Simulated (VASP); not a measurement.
# NbSn2 (Fm-3m) in VASP: further runs

Runs on NbSn2. Level: PBE. Tasks: single point, relaxation of cell and atoms.

Program: VASP 6.6.1. These are calculated values, not measurements. Logs are shortened: lines on timing, memory, paths and dates and some standing lists are left out, and cuts for length are marked.

### Step 1. The cell of the first run

It takes space group Fm-3m (No. 225, cubic). Conventional cell: a = 6.743 Å, b = 6.743 Å, c = 6.743 Å, α = 90.00°, β = 90.00°, γ = 90.00°. Nb (site symmetry m-3m) has 8 Sn at 2.92 Å within 3.8 Å. Sn (site symmetry -43m) has 4 Nb at 2.92 Å and 6 Sn at 3.37 Å within 3.8 Å.

### Step 2. Single point, PBE

INCAR reads:

```
  PREC = Accurate
  ENCUT = 520
  EDIFF = 1E-6
  ISMEAR = 0
  SIGMA = 0.1
  LREAL = False
  LASPH = True
  NELM = 100
  ALGO = Normal
  ISIF = 2
  LWAVE = False
  LCHARG = True
  GGA = PE
  LELF = True
  LVHAR = True
  NBANDS = 28
```

KPOINTS reads:

```
Automatic mesh
0
Gamma
  6 6 6
```

POSCAR reads:

```
NbSn2
1.0
    0.0000000000      3.3714936639      3.3714936639
    3.3714936639      0.0000000000      3.3714936639
    3.3714936639      3.3714936639      0.0000000000
Nb Sn
1 2
Direct
    0.0000000000      0.0000000000      0.0000000000
    0.2500000000      0.2500000000      0.2500000000
    0.7500000000      0.7500000000      0.7500000000
```

Potentials or basis: VASP PAW PBE potentials, release 64 (Nb_sv, Sn_d).

Command:

```
cat potpaw_PBE.64/Nb_sv/POTCAR potpaw_PBE.64/Sn_d/POTCAR > POTCAR
mpirun -np 1 vasp_std > vasp.out
```

OUTCAR:

```text
PREC = Accurate
   ENCUT = 520
   EDIFF = 1E-6
   ISMEAR = 0
   LREAL = False
   LASPH = True
   NELM = 100
   ISIF = 2
   GGA = PE

 ion  position               nearest neighbor table
   1  0.000  0.000  0.000-   3 2.92   3 2.92   3 2.92   2 2.92   3 2.92   2 2.92   2 2.92   2 2.92

   2  0.250  0.250  0.250-   1 2.92   1 2.92   1 2.92   1 2.92   3 3.37   3 3.37   3 3.37   3 3.37
                             3 3.37   3 3.37
   3  0.750  0.750  0.750-   1 2.92   1 2.92   1 2.92   1 2.92   2 3.37   2 3.37   2 3.37   2 3.37
                             2 3.37   2 3.37

  LATTYP: Found a face centered cubic cell.
 ALAT       =     6.7429873278

  Lattice vectors:

 A1 = (   0.0000000000,   3.3714936639,   3.3714936639)
 A2 = (   3.3714936639,   0.0000000000,   3.3714936639)
 A3 = (   3.3714936639,   3.3714936639,   0.0000000000)

Analysis of symmetry for initial positions (statically):
=====================================================================
 Subroutine PRICEL returns:
 Original cell was already a primitive cell.

 Routine SETGRP: Setting up the symmetry group for a
 face centered cubic supercell.

 Subroutine GETGRP returns: Found 48 space group operations
 (whereof 48 operations were pure point group operations)
 out of a pool of 48 trial point group operations.

The static configuration has the point symmetry O_h .

Analysis of symmetry for dynamics (positions and initial velocities):
=====================================================================
 Subroutine PRICEL returns:
 Original cell was already a primitive cell.

 Routine SETGRP: Setting up the symmetry group for a
 face centered cubic supercell.

 Subroutine GETGRP returns: Found 48 space group operations
 (whereof 48 operations were pure point group operations)
 out of a pool of 48 trial point group operations.

The dynamic configuration has the point symmetry O_h .

 Subroutine INISYM returns: Found 48 space group operations
 (whereof 48 operations are pure point group operations),
 and found     1 'primitive' translations

----------------------------------------------------------------------------------------

                                     Primitive cell

  volume of cell :      76.6473

[... 75 lines left out ...]
   ISPIN  =      1    spin polarized calculation?
   LNONCOLLINEAR =      F non collinear calculations
   LSORBIT =      F    spin-orbit coupling
   LASPH  =      T    aspherical Exc in radial PAW
   ENCUT  =  520.0 eV  38.22 Ry    6.18 a.u.   8.87  8.87  8.87*2*pi/ulx,y,z
   NELM   =    100;   NELMIN=  2; NELMDL= -5     # of ELM steps
   EDIFF  = 0.1E-05   stopping-criterion for ELM
   LREAL  =      F    real-space projection
   EDIFFG = 0.1E-04   stopping-criterion for IOM
   NSW    =      0    number of steps for IOM
   IBRION =     -1    ionic relax: 0-MD 1-quasi-New 2-CG
   NFREE  =      0    steps in history (QN), initial steepest desc. (CG)
   ISIF   =      2    stress and relaxation
   ISYM   =      2    0-nonsym 1-usesym 2-fastsym
   POTIM  = 0.5000    time-step for ionic-motion
   TEBEG  =    0.0;   TEEND  =   0.0 temperature during run
   PSTRESS=    0.0 pullay stress
   NELECT =      41.0000    total number of electrons
   NUPDOWN=      -1.0000    fix difference up-down
   EMIN   =  10.00;   EMAX   =-10.00  energy-range for DOS
   EFERMI =   0.00;   METHOD = LEGACY
   ISMEAR =     0;   SIGMA  =   0.10  broadening in eV -4-tet -1-fermi 0-gaus
   EFERMI_NEDOS =   21; number of points for ismear=-14 and -15
   IALGO  =     38    algorithm
   IMIX   =      4    mixing-type and parameters
     AMIX     =   0.40;   BMIX     =  1.00
     AMIX_MAG =   1.60;   BMIX_MAG =  1.00
  volume/ion in A,a.u.               =      25.55       172.41
  Fermi-wavevector in a.u.,A,eV,Ry     =   1.328935  2.511323 24.028820  1.766068
  Thomas-Fermi vector in A             =   2.458135
   LORBIT       =      0    0 simple, 1 ext, 2 COOP (PROOUT), +10 PAW based schemes
   GGA     = PE    functional components
   LHFCALC =     F    Hartree Fock is set to
   AEXX    =    0.0000 exact exchange contribution
   IVDW    =     0    specifies the selected vdW correction
   LEPSILON=     F    determine dielectric tensor
   LRPA    =     F    only Hartree local field effects (RPA)
 non-spin polarized calculation
 Gauss-broadening in eV      SIGMA  =   0.10
  energy-cutoff  :      520.00
  volume of cell :       76.65
 maximum number of plane-waves:      2085
   NGX = 17   NGY = 17   NGZ = 17

 number of electron      41.0000014 magnetization

 Free energy of the ion-electron system (eV)
  ---------------------------------------------------
  ext. energy  EPLUGINS =         0.00000000
  ---------------------------------------------------
  free energy    TOTEN  =       -16.64519913 eV

  energy without entropy =      -16.62683517  energy(sigma->0) =      -16.63601715

 E-fermi :   8.2293     XC(G=0): -10.4623

 val. band max:        8.2090246039   @ k =   0.1667   0.1667   0.0000
 cond. band min:       8.2349881867   @ k =   0.3333   0.1667   0.0000
 fundamental gap:      0.0259635828
 Fermi energy:         8.2293193794

 k-point     1 :       0.0000    0.0000    0.0000
  band No.  band energies     occupation
      1     -46.7928      2.00000
      2     -22.9083      2.00000
      3     -22.9083      2.00000
      4     -22.9083      2.00000
      5     -13.1583      2.00000
      6     -13.1583      2.00000
[... 485 lines left out ...]
     27      13.9450      0.00000
     28      15.6394      0.00000

------------------------ aborting loop because EDIFF is reached ----------------------------------------

  FORCE on cell =-STRESS in cart. coord.  units (eV):
  Direction    XX          YY          ZZ          XY          YZ          ZX
  --------------------------------------------------------------------------------------
  -------------------------------------------------------------------------------------
  Total        0.0943474      0.0943474      0.0943474      0.0000000      0.0000000     -0.0000000
  in kB        1.9721661      1.9721661      1.9721661      0.0000000      0.0000000     -0.0000000
  external PRESSURE =       1.9721661 kB  Pullay stress =       0.0000000 kB

 VOLUME and BASIS-vectors are now :
 -----------------------------------------------------------------------------
  energy-cutoff  :      520.00
  volume of cell :       76.65
      direct lattice vectors                 reciprocal lattice vectors
     0.000000000  3.371493664  3.371493664    -0.148302221  0.148302221  0.148302221
     3.371493664  0.000000000  3.371493664     0.148302221 -0.148302221  0.148302221
     3.371493664  3.371493664  0.000000000     0.148302221  0.148302221 -0.148302221

 POSITION                                       TOTAL-FORCE (eV/Angst)
 -----------------------------------------------------------------------------------
      0.00000      0.00000      0.00000        -0.000000      0.000000     -0.000000
      1.68575      1.68575      1.68575         0.000000      0.000000      0.000000
      5.05724      5.05724      5.05724        -0.000000     -0.000000     -0.000000
 -----------------------------------------------------------------------------------
    total drift:                                0.000000      0.000000      0.000000

  FREE ENERGIE OF THE ION-ELECTRON SYSTEM (eV)
  ---------------------------------------------------
  free  energy   TOTEN  =       -16.6451991305 eV

  energy  without entropy=      -16.6268351655  energy(sigma->0) =      -16.63601715
```

OSZICAR:

```text
N       E                     dE             d eps       ncg     rms          rms(c)
DAV:   1     0.463819372923E+03    0.46382E+03   -0.20914E+04   908   0.211E+03
DAV:   2     0.402966787775E+02   -0.42352E+03   -0.41524E+03   900   0.584E+02
DAV:   3    -0.139972253498E+02   -0.54294E+02   -0.53342E+02  1172   0.191E+02
DAV:   4    -0.169300863678E+02   -0.29329E+01   -0.29005E+01  1392   0.416E+01
DAV:   5    -0.170975895044E+02   -0.16750E+00   -0.16662E+00  1472   0.818E+00    0.626E+00
DAV:   6    -0.168018488849E+02    0.29574E+00   -0.39548E+00  1208   0.870E+00    0.248E+00
DAV:   7    -0.166526294673E+02    0.14922E+00   -0.93643E-01  1244   0.549E+00    0.197E+00
DAV:   8    -0.166445745969E+02    0.80549E-02   -0.77942E-02  1212   0.294E+00    0.319E-01
DAV:   9    -0.166447103245E+02   -0.13573E-03   -0.11607E-02  1320   0.110E+00    0.198E-01
DAV:  10    -0.166451131773E+02   -0.40285E-03   -0.16529E-03  1160   0.293E-01    0.505E-02
DAV:  11    -0.166451926320E+02   -0.79455E-04   -0.21778E-04  1064   0.155E-01    0.200E-02
DAV:  12    -0.166451969901E+02   -0.43581E-05   -0.20453E-05  1220   0.277E-02    0.676E-03
DAV:  13    -0.166451991104E+02   -0.21202E-05   -0.76374E-06   852   0.150E-02    0.415E-03
DAV:  14    -0.166451991305E+02   -0.20102E-07   -0.26544E-07   700   0.417E-03
   1 F= -.16645199E+02 E0= -.16636017E+02  d E =-.183640E-01
```

Run time: 54 s. Hardware: 1 thread of AMD EPYC 7R13, shared host; peak memory 0.18 GiB.

What came out:

| Quantity | Value |
| --- | --- |
| Free energy | -16.6452 eV |
| Pressure | 0.2 GPa |
| Band gap on the k mesh | zero (an odd number of electrons rules out a gap without spin polarisation) |

Caveat: spin-orbit coupling is left out, which moves the levels of the heavy elements.

### Step 3. Relaxation of cell and atoms, PBE

This run uses another cell than the first one, of 21.91 Å³/atom.

INCAR reads:

```
PREC = Accurate ; ENCUT = 600
EDIFF = 1E-7 ; ISMEAR = 0
SIGMA = 0.1 ; LREAL = F
LASPH = T ; NELM = 60
ALGO = Normal ; ISIF = 3
LWAVE = F ; LCHARG = F
GGA = PE ; IBRION = 2
NSW = 90 ; EDIFFG = -0.04
```

KPOINTS is that of step 2.

POSCAR reads:

```
NbSn2
1.0
    0.0000000000      3.2032030064      3.2032030064
    3.2032030064      0.0000000000      3.2032030064
    3.2032030064      3.2032030064      0.0000000000
Nb Sn
1 2
Direct
    0.0000000000      0.0000000000      0.0000000000
    0.2500000000      0.2500000000      0.2500000000
    0.7500000000      0.7500000000      0.7500000000
```

Potentials or basis: VASP PAW PBE potentials, release 64 (Nb_sv, Sn_d).

Command:

```
cat potpaw_PBE.64/Nb_sv/POTCAR potpaw_PBE.64/Sn_d/POTCAR > POTCAR
mpirun -np 1 vasp_std > vasp.out
```

It took 4 min on 1 thread of AMD EPYC 7R13, shared host; peak memory 0.2 GiB.

Results (log left out):

* Free energy: -16.6418 eV
* Relaxed volume: 25.65 Å³/atom
* Relaxed cell: a = 4.774 Å, b = 4.774 Å, c = 4.774 Å, α = 60.00°, β = 60.00°, γ = 60.00°
* Space group after relaxing (to 0.1 Å): Fm-3m (No. 225)
* Energy gained by relaxing: 170.5 meV/atom
* Ionic steps: 4
* Pressure after relaxing: -0.1 GPa
* Band gap on the k mesh: zero (an odd number of electrons rules out a gap without spin polarisation)

Step by step:
| step | energy change (eV) | largest force (eV/Å) | pressure (GPa) | volume (Å³) |
| --- | --- | --- | --- | --- |
| 1 | 0.0000 | 0.0000 | 17.13 | 65.73 |
| 2 | -0.0955 | 0.0000 | -8.45 | 90.63 |
| 3 | -0.5110 | 0.0000 | -0.34 | 77.23 |
| 4 | -0.5114 | 0.0000 | -0.09 | 76.95 |

Final structure:
```cif
data_structure
_symmetry_space_group_name_H-M 'P 1'
_symmetry_Int_Tables_number 1
_cell_length_a 4.7743
_cell_length_b 4.7743
_cell_length_c 4.7743
_cell_angle_alpha 60.000
_cell_angle_beta 60.000
_cell_angle_gamma 60.000
_cell_volume 76.95
loop_
_atom_site_label
_atom_site_type_symbol
_atom_site_fract_x
_atom_site_fract_y
_atom_site_fract_z
_atom_site_occupancy
Nb1 Nb 0.00000 0.00000 0.00000 1
Sn1 Sn 0.25000 0.25000 0.25000 1
Sn2 Sn 0.75000 0.75000 0.75000 1
```

Levels at points of the mesh, in eV from the Fermi level:
```tsv
k point	band 19	band 20	band 21	band 22	band 23	band 24
(0.00, 0.00, 0.00)	-3.12	-0.11	-0.11	3.19	3.19	3.19
(0.50, 0.00, 0.00)	-1.18	0.01	0.01	0.11	0.11	0.64
(0.50, 0.50, 0.00)	-2.43	-0.49	-0.49	-0.14	0.27	2.86
```

Caveat: the volume moved by over 15 % at a fixed basis, so the end points are rough; spin-orbit coupling is left out, which moves the levels of the heavy elements.
